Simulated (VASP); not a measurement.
# SnO2 (P4_2/mnm) in VASP: notebook, part 2 of 2

VASP 6.6.1.

## Step 4: Single point, PBEsol (biaxial strain in the a-b plane: +4.5 %, then relaxed in part)

INCAR

```
  ALGO = Normal
  EDIFF = 1E-6
  ENCUT = 520
  GGA = PS
  ISIF = 2
  ISMEAR = 0
  LASPH = True
  LCHARG = False
  LREAL = False
  LWAVE = False
  NBANDS = 35
  NELM = 100
  PREC = Accurate
  SIGMA = 0.02
```

KPOINTS

```
k-points
0
Gamma
  6 6 8
```

POSCAR

```
SnO2
1.0
    4.9830199151      0.0000000000      0.0000000000
    0.0000000000      4.9830199151      0.0000000000
    0.0000000000      0.0000000000      3.1275209543
Sn O
2 4
Direct
    0.5000000000      0.5000000000      0.5000000000
    0.0000000000      0.0000000000      0.0000000000
    0.1921562272      0.8078437728      0.5000000000
    0.8078437728      0.1921562272      0.5000000000
    0.3078437728      0.3078437728      0.0000000000
    0.6921562272      0.6921562272      0.0000000000
```

Started as:

```
cat potpaw_PBE.64/Sn_d/POTCAR potpaw_PBE.64/O/POTCAR > POTCAR
mpirun -np 1 vasp_std > vasp.out
```

It took 64 s on 1 thread of AMD EPYC 9R45 (Zen 5), shared host; peak memory 0.22 GiB.

Results (log left out):

```yaml
Free_energy: -39.4481 eV
Pressure: -6.5 GPa
Largest_force: 0.036 eV/Å
Band_gap_on_the_k_mesh: 0.61 eV
```

Forces in eV/Å, atoms in the order of the input:
```
Sn   0.000  0.000  0.000
Sn   0.000  0.000  0.000
O    0.026 -0.026  0.000
O   -0.026  0.026  0.000
O   -0.026 -0.026  0.000
O    0.026  0.026  0.000
```

Stress tensor (GPa, compression positive):
```
-10.19   0.00   0.00
  0.00 -10.19   0.00
  0.00   0.00   0.82
```

Levels at points of the mesh, in eV from the valence-band top:
| k point | band 22 | band 23 | band 24 | band 25 | band 26 | band 27 | band 28 | band 29 | band 30 | band 31 |
| --- | --- | --- | --- | --- | --- | --- | --- | --- | --- | --- |
| (0.00, 0.00, 0.00) | -1.10 | -1.10 | -0.80 | -0.80 | 0.00 | 0.61 | 5.84 | 6.19 | 6.19 | 9.78 |
| (0.50, 0.00, 0.00) | -1.91 | -1.07 | -1.07 | -0.67 | -0.67 | 3.61 | 3.61 | 6.98 | 6.98 | 9.57 |
| (0.50, 0.50, 0.00) | -1.77 | -1.15 | -1.15 | -0.94 | -0.94 | 4.11 | 4.11 | 7.15 | 7.15 | 9.60 |
| (0.00, 0.00, 0.50) | -2.53 | -1.43 | -1.43 | -1.16 | -1.16 | 5.32 | 5.32 | 8.81 | 8.81 | 9.59 |
| (0.50, 0.00, 0.50) | -1.63 | -1.02 | -1.02 | -0.87 | -0.87 | 5.51 | 5.51 | 6.90 | 6.90 | 10.85 |
| (0.50, 0.50, 0.50) | -2.49 | -0.96 | -0.96 | -0.82 | -0.82 | 4.05 | 4.05 | 8.19 | 8.19 | 10.15 |

Caveat: the cell differs from its parent crystal (biaxial strain in the a-b plane: +4.5 %, then relaxed in part); the stress differs along the axes, from -10 to 1 GPa; semilocal functionals underestimate gaps, and a narrow one can read as zero; the PAW data sets were made with another functional, which shifts forces and pressure a little; spin-orbit coupling is left out, which moves the levels of the heavy elements.

## Step 5: Single point, PBEsol (biaxial strain in the a-b plane: +4.5 %)

INCAR

```
SYSTEM = SnO2
  PREC = Accurate
  ENCUT = 520
  EDIFF = 1E-7
  ISMEAR = 0
  SIGMA = 0.02
  LREAL = .False.
  LASPH = .True.
  NELM = 100
  ALGO = Normal
  ISIF = 2
  LWAVE = .False.
  LCHARG = .False.
  GGA = PS
  NBANDS = 35
```

KPOINTS

```
Automatic mesh
0
Gamma
  6 6 8
  0 0 0
```

POSCAR

```
SnO2
1.0
    4.9830199151      0.0000000000      0.0000000000
    0.0000000000      4.9830199151      0.0000000000
    0.0000000000      0.0000000000      3.1256611557
Sn O
2 4
Direct
    0.5000000000      0.5000000000      0.5000000000
    0.0000000000      0.0000000000      0.0000000000
    0.1930842408      0.8069157592      0.5000000000
    0.8069157592      0.1930842408      0.5000000000
    0.3069157592      0.3069157592      0.0000000000
    0.6930842408      0.6930842408      0.0000000000
```

Started as:

```
cat potpaw_PBE.64/Sn_d/POTCAR potpaw_PBE.64/O/POTCAR > POTCAR
mpirun -np 1 vasp_std > vasp.out
```

Run time: 65 s. Hardware: 1 thread of AMD EPYC 9R45 (Zen 5), shared host; peak memory 0.22 GiB.

The run converged. Its results:

| Item | Value |
| --- | --- |
| Free energy | -39.4473 eV |
| Pressure | -6.7 GPa |
| Largest force | 0.075 eV/Å |
| Band gap on the k mesh | 0.58 eV |

Forces in eV/Å, atoms in the order of the input:
```
Sn   0.000  0.000  0.000
Sn   0.000  0.000  0.000
O   -0.053  0.053  0.000
O    0.053 -0.053  0.000
O    0.053  0.053  0.000
O   -0.053 -0.053  0.000
```

Stress tensor (GPa, compression positive):
```
-10.47   0.00   0.00
  0.00 -10.47   0.00
  0.00   0.00   0.70
```

Levels at points of the mesh, in eV from the valence-band top:
```
           k point  band 23  band 24  band 25  band 26  band 27  band 28  band 29  band 30
(0.00, 0.00, 0.00)    -1.11    -0.81    -0.81     0.00     0.58     5.87     6.18     6.18
(0.50, 0.00, 0.00)    -1.07    -1.07    -0.67    -0.67     3.60     3.60     7.00     7.00
(0.50, 0.50, 0.00)    -1.16    -1.16    -0.95    -0.95     4.12     4.12     7.16     7.16
(0.00, 0.00, 0.50)    -1.44    -1.44    -1.16    -1.16     5.29     5.29     8.77     8.77
(0.50, 0.00, 0.50)    -1.02    -1.02    -0.87    -0.87     5.49     5.49     6.88     6.88
(0.50, 0.50, 0.50)    -0.95    -0.95    -0.83    -0.83     3.99     3.99     8.22     8.22
```

Caveat: the cell differs from its parent crystal (biaxial strain in the a-b plane: +4.5 %); the stress differs along the axes, from -10 to 1 GPa; semilocal functionals underestimate gaps, and a narrow one can read as zero; the PAW data sets were made with another functional, which shifts forces and pressure a little; spin-orbit coupling is left out, which moves the levels of the heavy elements.

## Step 6: Single point, PBEsol

This run uses another cell than the first one, of 12.94 Å³/atom.

INCAR

```
SYSTEM = SnO2
ALGO = Normal
EDIFF = 1E-6
ENCUT = 520
GGA = PS
ISIF = 2
ISMEAR = 0
LASPH = .True.
LCHARG = .False.
LREAL = .False.
LWAVE = .False.
NBANDS = 35
NELM = 80
PREC = Accurate
SIGMA = 0.02
```

KPOINTS

```
k-points
0
Gamma
  6 6 8
  0 0 0
```

POSCAR

```
SnO2
1.0
    4.9830199151      0.0000000000      0.0000000000
    0.0000000000      4.9830199151      0.0000000000
    0.0000000000      0.0000000000      3.1275209543
Sn O
2 4
Direct
    0.5000000000      0.5000000000      0.5000000000
    0.0000000000      0.0000000000      0.0000000000
    0.1921562272      0.8078437728      0.5000000000
    0.8078437728      0.1921562272      0.5000000000
    0.3078437728      0.3078437728      0.0000000000
    0.6921562272      0.6921562272      0.0000000000
```

Potentials or basis: VASP PAW PBE potentials, release 64 (Sn_d, O).

Started as:

```
cat potpaw_PBE.64/Sn_d/POTCAR potpaw_PBE.64/O/POTCAR > POTCAR
mpirun -np 1 vasp_std > vasp.out
```

It took 63 s on 1 thread of AMD EPYC 9R45 (Zen 5), shared host; peak memory 0.22 GiB.

It converged, with:

```
Free energy            : -39.4481 eV
Pressure               : -6.5 GPa
Largest force          : 0.036 eV/Å
Band gap on the k mesh : 0.61 eV
```

Forces on the atoms (eV/Å):
```
Sn   0.000  0.000  0.000
Sn   0.000  0.000  0.000
O    0.026 -0.026  0.000
O   -0.026  0.026  0.000
O   -0.026 -0.026  0.000
O    0.026  0.026  0.000
```

Stress tensor (GPa, compression positive):
```
-10.19   0.00   0.00
  0.00 -10.19   0.00
  0.00   0.00   0.82
```

Levels at points of the mesh, in eV from the valence-band top:
```tsv
k point	band 24	band 25	band 26	band 27	band 28	band 29
(0.00, 0.00, 0.00)	-0.80	-0.80	0.00	0.61	5.84	6.19
(0.50, 0.00, 0.00)	-1.07	-0.67	-0.67	3.61	3.61	6.98
(0.50, 0.50, 0.00)	-1.15	-0.94	-0.94	4.11	4.11	7.15
(0.00, 0.00, 0.50)	-1.43	-1.16	-1.16	5.32	5.32	8.81
(0.50, 0.00, 0.50)	-1.02	-0.87	-0.87	5.51	5.51	6.90
(0.50, 0.50, 0.50)	-0.96	-0.82	-0.82	4.05	4.05	8.19
```

Caveat: the stress differs along the axes, from -10 to 1 GPa; semilocal functionals underestimate gaps, and a narrow one can read as zero; the PAW data sets were made with another functional, which shifts forces and pressure a little; spin-orbit coupling is left out, which moves the levels of the heavy elements.

## Step 7: The runs side by side

| cell | gap on the mesh (eV) | pressure (GPa) | largest force (eV/Å) |
| --- | --- | --- | --- |
| a = 4.911, b = 4.911, c = 3.155 Å, 6 atoms, atomic positions A | 0.66 | -4.9 | 0.04 |
| a = 4.911, b = 4.911, c = 3.152 Å, 6 atoms, atomic positions B | 0.69 | -4.6 | 0.03 |
| a = 4.983, b = 4.983, c = 3.128 Å, 6 atoms, atomic positions C | 0.61 | -6.5 | 0.04 |
| a = 4.983, b = 4.983, c = 3.126 Å, 6 atoms, atomic positions B | 0.58 | -6.7 | 0.07 |

Alike in all rows: task single point; level PBEsol; potentials or basis VASP PAW PBE potentials, release 64 (Sn_d, O); no spin polarisation; k mesh 6 × 6 × 8; cutoff (eV) 520; smearing gaussian 0.02 eV.

Caveats: semilocal functionals underestimate gaps, and a narrow one can read as zero; the PAW data sets were made with another functional, which shifts forces and pressure a little; spin-orbit coupling is left out, which moves the levels of the heavy elements; the stress differs along the axes, from -10 to 1 GPa (at least some runs); the stress differs along the axes, from -8 to 0 GPa (at least some runs); the stress differs along the axes, from -7 to 1 GPa (at least some runs).

Total energies depend on the potentials used, so only differences within one code and one set of settings carry meaning.
